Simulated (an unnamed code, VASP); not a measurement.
**Be2Sb: VASP beside the unnamed code**

```
CELL_PARAMETERS angstrom
-2.32703 2.27753 2.32665
2.32703 -2.27753 2.32665
2.32703 2.27753 -2.32665
ATOMIC_POSITIONS crystal
Be 0.24999 0.50000 0.74999
Be 0.75001 0.50000 0.25001
Sb 0.00000 0.00000 0.00000
```

Alike in both runs: functional PBE; k mesh 14 × 14 × 14; occupations gaussian, width 0.1 eV; no spin polarisation.

The unnamed code relaxed the structure, and its values are those at the end. VASP's run is a single point on that final structure, the one shown.

|  | VASP | unnamed code |
| --- | --- | --- |
| version | VASP 6.6.1 | unnamed code |
| potentials or method | VASP PAW PBE potentials, release 64 (Be, Sb_d_GW) | scalar-relativistic, plane waves, PAW |
| plane-wave cutoff (eV) | 500 | 420 |
| valence electrons in the cell | 19 | 19 |

|  | VASP | unnamed code | unnamed code less VASP |
| --- | --- | --- | --- |
| gap on the k mesh at the Fermi level (eV) | none | none | - |
| pressure (GPa) | 0.0 | 0.0 | -0.03 |

A gap of «none» marks a metal or a gap that the smearing closes. The functional is the same, so the differences come from potentials, cutoffs and numerics.

Neither program's run includes spin-orbit coupling.

Time and hardware:

|  | VASP | unnamed code |
| --- | --- | --- |
| wall time | not given | 231 s |
| run on | 1 core | 1 thread |
| processor | Intel Xeon 6975P-C (Granite Rapids) | Intel Xeon Platinum 8259CL (Skylake/Cascade Lake) |
| launch command | `mpirun -np 1 vasp_std > vasp.out` | `dft run input.yaml --threads 1 --pin off --max-ram 2560MiB --backend cpu --events-out ev --progress --plain --runs-dir out` |

Each run was timed once on a shared host, so it is rough. The unnamed code's time covers its whole relaxation, of 7 steps. The unnamed code was a development build.
